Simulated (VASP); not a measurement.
**Mn: single point with PBE**

Mn:

```xyz
2
Lattice="2.4816 0.0000 0.0000 -1.2408 2.1491 0.0000 0.0000 0.0000 4.0147" Properties=species:S:1:pos:R:3 pbc="T T T"
Mn    0.0000    1.4328    1.0037
Mn    1.2408    0.7164    3.0110
```

This isn't the form of Mn at room conditions, which is a 58-atom cubic cell.

| Quantity | Value |
| --- | --- |
| Program | VASP 6.6.1 |
| Task | single point |
| Functional | PBE |
| Potentials or basis | VASP PAW PBE potentials, release 64 (Mn_pv) |
| Cutoff | 520 eV |
| k mesh | 17 × 17 × 9 |
| Occupations | fermi-dirac, width 0.05 eV |
| Spin | no spin polarisation |
| Dipole correction | no |
| k mesh for the DOS | 26 × 26 × 14 |
| Occupations for the DOS | tetrahedron |
| Further INCAR settings | ALGO = Normal; EDIFF = 1e-06 |

* Valence electrons inside the program's atomic spheres: Mn 11.99

Levels at points of the mesh, in eV from the Fermi level:
| k point | band 10 | band 11 | band 12 | band 13 | band 14 | band 15 | band 16 | band 17 |
| --- | --- | --- | --- | --- | --- | --- | --- | --- |
| (0.00, 0.00, 0.00) | -0.94 | -0.94 | -0.47 | -0.47 | 0.05 | 0.05 | 0.75 | 1.62 |
| (0.50, 0.00, 0.00) | -1.34 | -1.15 | -0.92 | -0.41 | 1.83 | 1.98 | 2.04 | 3.60 |
| (0.00, 0.00, 0.50) | -1.53 | -1.03 | -1.03 | -1.03 | -1.03 | 1.20 | 1.20 | 1.20 |
| (0.50, 0.00, 0.50) | -2.64 | 0.19 | 0.19 | 0.87 | 0.87 | 1.96 | 1.96 | 3.20 |

Run time: 110 s on 1 thread of AMD EPYC 7R13 Processor (Zen 3), with other jobs on the host, peak memory 0.26 GiB.

Caveat: the run has no spin polarisation. Spin polarisation is off, so any magnetic state and its effect on volume and gap are missing.
